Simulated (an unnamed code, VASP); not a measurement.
**NaH: VASP beside the unnamed code**

```
Na H
1.0
     2.84852    0.00000    0.00000
     0.00000    2.84852    0.00000
     0.00000    0.00000    2.93239
Na H
1 1
Cartesian
  0.0000 0.0000 0.0000
  1.4243 1.4243 1.4662
```

Change from the starting cell: biaxial_xy strain -2.9%.

Alike in both runs: task single point; functional HSE06; k mesh 6 × 6 × 6; no spin polarisation.

|  | VASP | unnamed code |
| --- | --- | --- |
| version | VASP 6.6.1 | unnamed code |
| potentials or method | VASP PAW PBE potentials, release 64 (Na_pv, H) | plane waves, PAW |
| plane-wave cutoff (eV) | 400 | 420 |
| occupations | gaussian, width 0.01 eV | fixed |
| valence electrons in the cell | 8 | 10 |

|  | VASP | unnamed code | unnamed code less VASP |
| --- | --- | --- | --- |
| gap on the k mesh at the Fermi level (eV) | 1.69 | 1.70 | +0.009 |
| pressure (GPa) | 1.4 | 2.0 | +0.54 |
| traceless stress, the component that is largest in VASP (GPa) | -2.50 | -2.51 | -0.004 |

VASP's potentials hold 8 valence electrons a cell and the unnamed code's 10, so a difference there can come from the potentials and not from the codes. The unnamed code's warnings: stress exchange threshold loose, stress scf threshold loose.

Cost of the runs:

|  | VASP | unnamed code |
| --- | --- | --- |
| wall time | not given | 33 s |
| run on | 1 core | 4 threads |
| processor | Intel Xeon Platinum 8259CL (Skylake/Cascade Lake) | not recorded |
| launch command | `mpirun -np 1 vasp_std > vasp.out` | `dft run input.yaml --threads 4 --pin off --max-ram 3686MiB --backend cpu --events-out ev --progress --plain --runs-dir out` |

Each time is that of a single run on a shared host, so it is rough. A time includes anything else that the run computed. The unnamed code was a development build.
